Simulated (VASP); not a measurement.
NbP, 4 atoms in the cell. It takes space group I4_1md (No. 109, tetragonal). Conventional cell: a = 3.305 Å, b = 3.305 Å, c = 11.348 Å, α = 90.00°, β = 90.00°, γ = 90.00°. Nb (site symmetry 2mm) has 6 P at 2.51 to 2.52 Å and 8 Nb at 3.28 to 3.30 Å within 3.4 Å. Within 3.4 Å of P (site symmetry 2mm) lie 6 Nb at 2.51 to 2.52 Å and 8 P at 3.28 to 3.30 Å. 

* Program: VASP 6.6.1
* Task: single point
* Functional: r2SCAN
* Potentials or basis: VASP PAW PBE potentials, release 64 (Nb_sv, P)
* Cutoff: 520 eV
* k mesh: 8 × 8 × 8
* Occupations: fermi-dirac, width 0.02 eV
* Spin: no spin polarisation
* Dipole correction: no
* Further INCAR settings: ALGO = Normal; EDIFF = 1e-06; NBANDS = 26

Potentials or basis: VASP PAW PBE potentials, release 64 (Nb_sv, P).

Command:

```sh
$ cat potpaw_PBE.64/Nb_sv/POTCAR potpaw_PBE.64/P/POTCAR > POTCAR
$ cp INCAR.step1 INCAR
$ mpirun -np 1 vasp_std > vasp.out
$ cp INCAR.step2 INCAR
$ mpirun -np 1 vasp_std > vasp.out
```

Hardware: 1 thread of Intel(R) Xeon(R) 6975P-C (Granite Rapids) (shared host).

**Question.** How long does it take, and how much memory?

**Answer.** Run time: 7.5 min on 1 thread of Intel(R) Xeon(R) 6975P-C (Granite Rapids), with other jobs on the host, peak memory 0.39 GiB. Counts: k points 59.
